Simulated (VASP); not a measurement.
# BP (Fdd2) in VASP: a series of runs

BP is run at these levels: PBE; tasks: single point, relaxation of cell and atoms.

All numbers are computed with VASP 6.6.1; they aren't measurements. Logs are shortened: lines on timing, memory, paths and dates and some standing lists are left out, and cuts for length are marked.

## 1. The cell of the first run

It takes space group Fdd2 (No. 43, orthorhombic). Conventional cell: a = 6.415 Å, b = 10.855 Å, c = 6.427 Å, α = 90.00°, β = 90.00°, γ = 90.00°. Within 2.4 Å of B (site symmetry 1) lie 1 B at 1.77 Å and 3 P at 1.95 to 1.98 Å. P (site symmetry 1) has 4 B at 1.95 to 2.59 Å and 1 P at 2.23 Å within 2.6 Å.

## 2. Single point, PBE

Input file INCAR:

```
PREC = Accurate
ENCUT = 520
EDIFF = 1E-6
ISMEAR = 0
SIGMA = 0.1
LREAL = F
LASPH = T
NELM = 100
ALGO = Normal
ISIF = 2
LWAVE = F
LCHARG = F
GGA = PE
NBANDS = 26
```

Input file KPOINTS:

```
regular mesh
0
Gamma
  4 4 4
```

Input file POSCAR:

```
BP
1.0
    0.0000000000      5.4276514997      3.2134801255
    3.2074422766      0.0000000000      3.2134801255
    3.2074422766      5.4276514997      0.0000000000
B P
4 4
Direct
    1.0296835608      0.3477692822      0.9053702777
    0.3477692822      1.0296835608      0.7171768793
    0.3446297223      0.5328231207      0.2203164392
    0.5328231207      0.3446297223      0.9022307178
    0.9207990438      0.5216117031      0.6558807690
    0.5216117031      0.9207990438      0.9017084840
    0.5941192310      0.3482915160      0.3292009562
    0.3482915160      0.5941192310      0.7283882969
```

Potentials or basis: VASP PAW PBE potentials, release 64 (B, P).

Run with:

```sh
> cat potpaw_PBE.64/B/POTCAR potpaw_PBE.64/P/POTCAR > POTCAR
> mpirun -np 1 vasp_std > vasp.out
```

OUTCAR:

```text
PREC = Accurate
   ENCUT = 520
   EDIFF = 1E-6
   ISMEAR = 0
   LREAL = F
   LASPH = T
   NELM = 100
   ISIF = 2
   GGA = PE

 ion  position               nearest neighbor table
   1  0.030  0.348  0.905-   2 1.77   7 1.95   5 1.97   8 1.98
   2  0.348  0.030  0.717-   1 1.77   8 1.95   6 1.97   7 1.98
   3  0.345  0.533  0.220-   4 1.77   5 1.95   7 1.97   6 1.98
   4  0.533  0.345  0.902-   3 1.77   6 1.95   8 1.97   5 1.98
   5  0.921  0.522  0.656-   3 1.95   1 1.97   4 1.98   6 2.23   7 2.95   7 2.95
   6  0.522  0.921  0.902-   4 1.95   2 1.97   3 1.98   5 2.23   8 2.95   8 2.95
   7  0.594  0.348  0.329-   1 1.95   3 1.97   2 1.98   8 2.23   5 2.95   5 2.95
   8  0.348  0.594  0.728-   2 1.95   4 1.97   1 1.98   7 2.23   6 2.95   6 2.95

  LATTYP: Found a face centered orthorhombic cell.
 ALAT       =     6.4148845532
 B/A-ratio  =     1.0018824497
 C/A-ratio  =     1.6922055119

  Lattice vectors:

 A1 = (   0.0000000000,   5.4276514997,  -3.2134801255)
 A2 = (   3.2074422766,   5.4276514997,   0.0000000000)
 A3 = (   3.2074422766,   0.0000000000,  -3.2134801255)

Analysis of symmetry for initial positions (statically):
=====================================================================
 Subroutine PRICEL returns:
 Original cell was already a primitive cell.

 Routine SETGRP: Setting up the symmetry group for a
 face centered orthorhombic supercell.

 Subroutine GETGRP returns: Found  4 space group operations
 (whereof  2 operations were pure point group operations)
 out of a pool of  8 trial point group operations.

The static configuration has the point symmetry C_2 .
 The point group associated with its full space group is C_2v.

Analysis of symmetry for dynamics (positions and initial velocities):
=====================================================================
 Subroutine PRICEL returns:
 Original cell was already a primitive cell.

 Routine SETGRP: Setting up the symmetry group for a
 face centered orthorhombic supercell.

 Subroutine GETGRP returns: Found  4 space group operations
 (whereof  2 operations were pure point group operations)
 out of a pool of  8 trial point group operations.

The dynamic configuration has the point symmetry C_2 .
 The point group associated with its full space group is C_2v.

 Subroutine INISYM returns: Found  4 space group operations
 (whereof  2 operations are pure point group operations),
 and found     1 'primitive' translations

----------------------------------------------------------------------------------------

                                     Primitive cell

  volume of cell :     111.8862

  direct lattice vectors                    reciprocal lattice vectors
     0.000000000  5.427651500  3.213480125    -0.155887451  0.092120874  0.155594552
     3.207442277  0.000000000  3.213480125     0.155887451 -0.092120874  0.155594552
     3.207442277  5.427651500  0.000000000     0.155887451  0.092120874 -0.155594552

  length of vectors
     6.307602977  4.540279779  6.304529067     0.238740062  0.238740062  0.238740062

  position of ions in fractional coordinates (direct lattice)
     0.029683561  0.347769282  0.905370278
     0.347769282  0.029683561  0.717176879
     0.344629722  0.532823121  0.220316439
     0.532823121  0.344629722  0.902230718
     0.920799044  0.521611703  0.655880769
     0.521611703  0.920799044  0.901708484
     0.594119231  0.348291516  0.329200956
     0.348291516  0.594119231  0.728388297

  ion indices of the primitive-cell ions
   primitive index   ion index
                 1           1
                 2           2
                 3           3
                 4           4
                 5           5
                 6           6
                 7           7
                 8           8

----------------------------------------------------------------------------------------

 KPOINTS: regular mesh

Automatic generation of k-mesh.
 Grid dimensions read from file:
 generate k-points for:    4    4    4

 Generating k-lattice:

  Cartesian coordinates                     Fractional coordinates (reciprocal lattice)
    -0.038971863  0.023030219  0.038898638     0.250000000  0.000000000  0.000000000
     0.038971863 -0.023030219  0.038898638     0.000000000  0.250000000 -0.000000000
     0.038971863  0.023030219 -0.038898638     0.000000000 -0.000000000  0.250000000

  Length of vectors
     0.059685016  0.059685016  0.059685016

  Shift w.r.t. Gamma in fractional coordinates (k-lattice)
     0.000000000  0.000000000  0.000000000

 Subroutine IBZKPT returns following result:
 ===========================================

 Found     18 irreducible k-points:

 Following reciprocal coordinates:
            Coordinates               Weight
  0.000000  0.000000  0.000000      1.000000
  0.250000  0.000000  0.000000      8.000000
  0.500000  0.000000  0.000000      4.000000
  0.250000  0.250000  0.000000      2.000000
  0.500000  0.250000  0.000000      8.000000
 -0.250000  0.250000  0.000000      4.000000
[... 10 lines left out ...]
 -0.250000  0.250000  0.500000      2.000000
  0.000000  0.500000  0.500000      1.000000
   k-points           NKPTS =     18   k-points in BZ     NKDIM =     18   number of bands    NBANDS=     26
   number of dos      NEDOS =    301   number of ions     NIONS =      8
   total plane-waves  NPLWV =  82944
   dimension x,y,z NGX =    48 NGY =   36 NGZ =   48
   dimension x,y,z NGXF=    96 NGYF=   72 NGZF=   96
   ions per type =               4   4
   NGX,Y,Z   is equivalent  to a cutoff of  12.65, 13.18, 12.66 a.u.
   NGXF,Y,Z  is equivalent  to a cutoff of  25.30, 26.36, 25.31 a.u.
 SYSTEM =  unknown system
   PREC   = accura    normal or accurate (medium, high low for compatibility)
   ISTART =      0    job   : 0-new  1-cont  2-samecut
   ICHARG =      2    charge: 1-file 2-atom 10-const
   ISPIN  =      1    spin polarized calculation?
   LNONCOLLINEAR =      F non collinear calculations
   LSORBIT =      F    spin-orbit coupling
   LASPH  =      T    aspherical Exc in radial PAW
   ENCUT  =  520.0 eV  38.22 Ry    6.18 a.u.  11.73  8.44 11.72*2*pi/ulx,y,z
   NELM   =    100;   NELMIN=  2; NELMDL= -5     # of ELM steps
   EDIFF  = 0.1E-05   stopping-criterion for ELM
   LREAL  =      F    real-space projection
[... 21 lines left out ...]
  Thomas-Fermi vector in A             =   2.214557
   LORBIT       =      0    0 simple, 1 ext, 2 COOP (PROOUT), +10 PAW based schemes
   GGA     = PE    functional components
   LHFCALC =     F    Hartree Fock is set to
   AEXX    =    0.0000 exact exchange contribution
   IVDW    =     0    specifies the selected vdW correction
   LEPSILON=     F    determine dielectric tensor
   LRPA    =     F    only Hartree local field effects (RPA)
 non-spin polarized calculation
 Gauss-broadening in eV      SIGMA  =   0.10
  energy-cutoff  :      520.00
  volume of cell :      111.89
 maximum number of plane-waves:      3041
 NGX is ok and might be reduce to    48
   NGX = 23   NGY = 17   NGZ = 23

 number of electron      32.0000000 magnetization

 Free energy of the ion-electron system (eV)
  ---------------------------------------------------
  ext. energy  EPLUGINS =         0.00000000
  ---------------------------------------------------
  free energy    TOTEN  =       -48.83364868 eV

  energy without entropy =      -48.83364868  energy(sigma->0) =      -48.83364868

 E-fermi :   5.9644     XC(G=0):  -9.7575

 val. band max:        5.5454066823   @ k =   0.0000   0.0000   0.0000
 cond. band min:       6.7170999620   @ k =  -0.2500  -0.0000   0.2500
 fundamental gap:      1.1716932796
 Fermi energy:         5.9643961707

 k-point     1 :       0.0000    0.0000    0.0000
  band No.  band energies     occupation
      1      -9.9777      2.00000
      2      -6.8618      2.00000
      3      -5.8645      2.00000
      4      -3.6530      2.00000
      5      -2.3019      2.00000
      6      -1.6027      2.00000
[... 18 lines left out ...]
     25      11.0947      0.00000
     26      11.2288      0.00000

 k-point     2 :       0.2500    0.0000    0.0000
  band No.  band energies     occupation
      1      -9.6641      2.00000
      2      -7.2803      2.00000
      3      -5.6656      2.00000
      4      -4.6058      2.00000
      5      -2.7833      2.00000
      6      -1.9027      2.00000
[... 18 lines left out ...]
     25      11.5298      0.00000
     26      12.0173      0.00000

 k-point     3 :       0.5000    0.0000    0.0000
  band No.  band energies     occupation
      1      -9.1666      2.00000
      2      -7.8078      2.00000
      3      -5.9838      2.00000
      4      -4.8500      2.00000
      5      -2.8073      2.00000
      6      -1.7658      2.00000
[... 18 lines left out ...]
     25      12.3633      0.00000
     26      12.6227      0.00000

 k-point     4 :       0.2500    0.2500    0.0000
  band No.  band energies     occupation
      1      -9.4500      2.00000
      2      -6.9740      2.00000
      3      -6.0103      2.00000
      4      -5.0351      2.00000
      5      -3.7877      2.00000
      6      -2.2611      2.00000
[... 18 lines left out ...]
     25      11.7672      0.00000
     26      11.8044      0.00000

 k-point     5 :       0.5000    0.2500    0.0000
  band No.  band energies     occupation
      1      -8.8609      2.00000
      2      -7.7472      2.00000
      3      -6.0148      2.00000
      4      -5.2862      2.00000
      5      -3.7201      2.00000
      6      -2.5844      2.00000
[... 18 lines left out ...]
     25      11.4414      0.00000
     26      12.1877      0.00000

 k-point     6 :      -0.2500    0.2500    0.0000
  band No.  band energies     occupation
      1      -9.2427      2.00000
      2      -7.7434      2.00000
      3      -5.5196      2.00000
      4      -4.9728      2.00000
      5      -3.6570      2.00000
      6      -2.1914      2.00000
[... 253 lines left out ...]
 k-point    15 :       0.5000   -0.2500    0.2500
  band No.  band energies     occupation
      1      -8.6434      2.00000
      2      -8.6434      2.00000
      3      -5.2332      2.00000
      4      -5.2332      2.00000
      5      -2.6098      2.00000
      6      -2.6098      2.00000
[... 18 lines left out ...]
     25      11.7784      0.00000
     26      11.7784      0.00000

 k-point    16 :       0.5000    0.0000    0.5000
  band No.  band energies     occupation
      1      -9.0436      2.00000
      2      -9.0436      2.00000
      3      -3.9532      2.00000
      4      -3.9532      2.00000
      5      -1.9993      2.00000
      6      -1.9993      2.00000
[... 18 lines left out ...]
     25      12.5110      0.00000
     26      12.5110      0.00000

 k-point    17 :      -0.2500    0.2500    0.5000
  band No.  band energies     occupation
      1      -8.6534      2.00000
      2      -8.6534      2.00000
      3      -5.1552      2.00000
      4      -5.1552      2.00000
      5      -2.7643      2.00000
      6      -2.7643      2.00000
[... 18 lines left out ...]
     25      11.5799      0.00000
     26      11.5799      0.00000

 k-point    18 :       0.0000    0.5000    0.5000
  band No.  band energies     occupation
      1      -8.1452      2.00000
      2      -8.1452      2.00000
      3      -5.8416      2.00000
      4      -5.8416      2.00000
      5      -3.6735      2.00000
      6      -3.6735      2.00000
[... 18 lines left out ...]
     25      12.1055      0.00000
     26      12.1055      0.00000

------------------------ aborting loop because EDIFF is reached ----------------------------------------

  FORCE on cell =-STRESS in cart. coord.  units (eV):
  Direction    XX          YY          ZZ          XY          YZ          ZX
  --------------------------------------------------------------------------------------
  -------------------------------------------------------------------------------------
  Total       -0.1833758     -0.0664364     -0.1223941      0.0000000      0.0000000      0.0000000
  in kB       -2.6258884     -0.9513497     -1.7526473      0.0000000      0.0000000      0.0000000
  external PRESSURE =      -1.7766285 kB  Pullay stress =       0.0000000 kB

 VOLUME and BASIS-vectors are now :
 -----------------------------------------------------------------------------
  energy-cutoff  :      520.00
  volume of cell :      111.89
      direct lattice vectors                 reciprocal lattice vectors
     0.000000000  5.427651500  3.213480125    -0.155887451  0.092120874  0.155594552
     3.207442277  0.000000000  3.213480125     0.155887451 -0.092120874  0.155594552
     3.207442277  5.427651500  0.000000000     0.155887451  0.092120874 -0.155594552

 POSITION                                       TOTAL-FORCE (eV/Angst)
 -----------------------------------------------------------------------------------
      4.01937      5.07515      1.21294         0.006710     -0.006940      0.004093
      2.39551      5.78016      1.21294        -0.006710      0.006940      0.004093
      2.41565      3.06633      2.81968         0.006710      0.006940      0.004093
      3.99923      7.78897      2.81968        -0.006710     -0.006940      0.004093
      3.77674      8.55767      4.63516         0.024227     -0.000977     -0.004093
      5.84559      7.72529      4.63516        -0.024227      0.000977     -0.004093
      2.17302      5.01146      3.02842         0.024227      0.000977     -0.004093
      4.24187      5.84384      3.02842        -0.024227     -0.000977     -0.004093
 -----------------------------------------------------------------------------------
    total drift:                               -0.000001      0.000000     -0.000317

  FREE ENERGIE OF THE ION-ELECTRON SYSTEM (eV)
  ---------------------------------------------------
  free  energy   TOTEN  =       -48.8336486848 eV

  energy  without entropy=      -48.8336486848  energy(sigma->0) =      -48.83364868
```

Run time: 29 s. Hardware: 1 thread of Intel Xeon 6975P-C (Granite Rapids), shared host; peak memory 0.27 GiB.

What came out:

```yaml
Free_energy: -48.8336 eV
Pressure: -0.2 GPa
Largest_force: 0.025 eV/Å
Band_gap_on_the_k_mesh: 1.17 eV, indirect (least direct gap 1.99 eV)
```

Forces on the atoms (eV/Å):
```
B    0.007 -0.007  0.004
B   -0.007  0.007  0.004
B    0.007  0.007  0.004
B   -0.007 -0.007  0.004
P    0.024 -0.001 -0.004
P   -0.024  0.001 -0.004
P    0.024  0.001 -0.004
P   -0.024 -0.001 -0.004
```

Stress tensor (GPa, compression positive):
```
-0.26  0.00  0.00
 0.00 -0.10  0.00
 0.00  0.00 -0.18
```

A k mesh can miss the band edges. As with any semilocal functional, this PBE gap is likely too small.

## 3. Relaxation of cell and atoms, PBE

This run uses another cell than the first one, of 12.84 Å³/atom, 0.918 times its volume.

Input file INCAR:

```
ALGO = Normal ; EDIFF = 1E-6
EDIFFG = -0.04 ; ENCUT = 600
GGA = PE ; IBRION = 2
ISIF = 3 ; ISMEAR = 0
LASPH = True ; LCHARG = False
LREAL = False ; LWAVE = False
NELM = 100 ; NSW = 90
PREC = Accurate ; SIGMA = 0.1
```

Input file KPOINTS:

```
k-points
0
Gamma
  4 4 4
```

Input file POSCAR:

```
BP
1.0
    0.0000000000      5.3171006700      2.7073904400
    3.5682620200      0.0000000000      2.7073904400
    3.5682620200      5.3171006700      0.0000000000
B P
4 4
Direct
    0.9483071400      0.4371224200      0.9588506300
    0.4371224200      0.9483071400      0.6557198100
    0.2911493700      0.5942801900      0.3016928600
    0.5942801900      0.2911493700      0.8128775800
    0.8696188100      0.5648152200      0.7063989800
    0.5648152200      0.8696188100      0.8591669900
    0.5436010200      0.3908330100      0.3803811900
    0.3908330100      0.5436010200      0.6851847800
```

Potentials or basis: VASP PAW PBE potentials, release 64 (B, P).

Run with:

```sh
> cat potpaw_PBE.64/B/POTCAR potpaw_PBE.64/P/POTCAR > POTCAR
> mpirun -np 1 vasp_std > vasp.out
```

Run time: 10 min. Hardware: 1 thread of Intel Xeon 6975P-C (Granite Rapids), shared host; peak memory 0.31 GiB.

Results (log left out):

- Free energy: -48.8339 eV
- Relaxed volume: 13.98 Å³/atom
- Relaxed cell: a = 6.306 Å, b = 4.538 Å, c = 6.308 Å, α = 68.89°, β = 42.18°, γ = 68.93°
- Space group after relaxing (to 0.05 Å): Fdd2 (No. 43)
- Energy gained by relaxing: 932.2 meV/atom
- Ionic steps: 37
- Pressure after relaxing: -0.1 GPa
- Largest force after relaxing: 0.040 eV/Å
- Band gap on the k mesh: 1.18 eV, indirect (least direct gap 1.98 eV)

Forces on the atoms (eV/Å):
```
B    0.020 -0.032 -0.012
B   -0.020  0.032 -0.012
B    0.020  0.032 -0.012
B   -0.020 -0.032 -0.012
P    0.021  0.009  0.012
P   -0.021 -0.009  0.012
P    0.021 -0.009  0.012
P   -0.021  0.009  0.012
```

Stress tensor (GPa, compression positive):
```
-0.25  0.00  0.00
 0.00 -0.22  0.00
 0.00  0.00  0.15
```

Step by step:
```tsv
step	energy change (eV)	largest force (eV/Å)	pressure (GPa)	volume (Å³)
1	0.0000	9.5227	40.21	102.73
2	-1.1950	3.6815	-5.92	157.83
3	-2.0194	3.5461	-4.36	148.15
4	-2.5786	3.3505	-2.88	141.13
5	-3.7953	2.4683	6.08	120.99
6	-3.7595	1.8848	12.91	114.14
7	-3.8322	2.2368	8.10	118.61
8	-3.8647	1.5028	-6.26	135.00
9	-4.3312	0.5427	-0.53	126.09
10	-4.3316	0.5401	-0.36	125.90
11	-4.4154	0.5109	-0.99	126.00
12	-4.4211	0.6478	-1.13	126.03
13	-4.4910	0.6393	-1.02	125.21
14	-4.6164	0.9253	-0.29	122.65
15	-4.6836	0.9985	-0.14	122.09
16	-4.9175	1.2431	0.20	120.38
17	-5.5409	1.7737	0.77	116.84
18	-6.3862	3.4177	6.97	109.28
19	-6.3968	3.0646	4.86	110.77
20	-6.4106	3.2767	6.05	109.87
21	-6.4549	3.2288	6.24	109.66
22	-6.4988	3.0853	7.14	108.99
23	-6.5020	3.1162	6.91	109.13
24	-6.5721	2.9243	6.47	109.30
25	-6.7611	2.3796	5.20	109.80
26	-7.0505	1.4203	2.96	110.81
27	-7.3207	0.4478	-0.49	112.80
28	-7.3326	0.5717	-1.13	113.26
29	-7.3329	0.6123	-1.23	113.35
30	-7.3610	0.5367	-1.14	113.22
31	-7.4182	0.3815	-0.75	112.83
32	-7.4121	0.5593	0.41	112.02
33	-7.4351	0.3955	-0.27	112.46
34	-7.4459	0.2773	-0.28	112.32
35	-7.4567	0.0910	-0.25	111.99
36	-7.4567	0.0920	-0.26	111.98
37	-7.4578	0.0398	-0.11	111.83
```

Final structure:
```yaml
crystal:
  lattice:
    - [0.00000, 5.42947, 3.20748]
    - [3.21086, 0.00000, 3.20748]
    - [3.21086, 5.42947, 0.00000]
  atoms:
    - { symbol: B, position: [0.02987, 0.34748, 0.90540] }
    - { symbol: B, position: [0.34748, 0.02987, 0.71725] }
    - { symbol: B, position: [0.34459, 0.53275, 0.22013] }
    - { symbol: B, position: [0.53275, 0.34460, 0.90252] }
    - { symbol: P, position: [0.92076, 0.52175, 0.65598] }
    - { symbol: P, position: [0.52175, 0.92076, 0.90150] }
    - { symbol: P, position: [0.59402, 0.34850, 0.32924] }
    - { symbol: P, position: [0.34850, 0.59402, 0.72825] }
```

Levels at points of the mesh, in eV from the valence-band top:
| k point | band 12 | band 13 | band 14 | band 15 | band 16 | band 17 | band 18 | band 19 | band 20 | band 21 |
| --- | --- | --- | --- | --- | --- | --- | --- | --- | --- | --- |
| (0.00, 0.00, 0.00) | -2.55 | -2.39 | -1.49 | -1.11 | 0.00 | 1.98 | 2.55 | 2.71 | 2.80 | 3.05 |
| (0.50, 0.00, 0.00) | -3.13 | -2.43 | -2.34 | -1.66 | -1.10 | 1.26 | 1.66 | 2.97 | 3.24 | 3.77 |
| (0.50, 0.50, 0.00) | -2.20 | -1.88 | -1.88 | -1.42 | -1.42 | 1.90 | 1.90 | 3.40 | 3.40 | 3.54 |
| (0.50, 0.00, 0.50) | -3.98 | -3.48 | -3.48 | -1.44 | -1.44 | 1.94 | 1.94 | 2.96 | 2.96 | 4.21 |
| (0.00, 0.50, 0.50) | -2.39 | -1.73 | -1.73 | -1.55 | -1.55 | 1.90 | 1.90 | 3.39 | 3.39 | 3.91 |

A k mesh can miss the band edges. As with any semilocal functional, this PBE gap is likely too small.
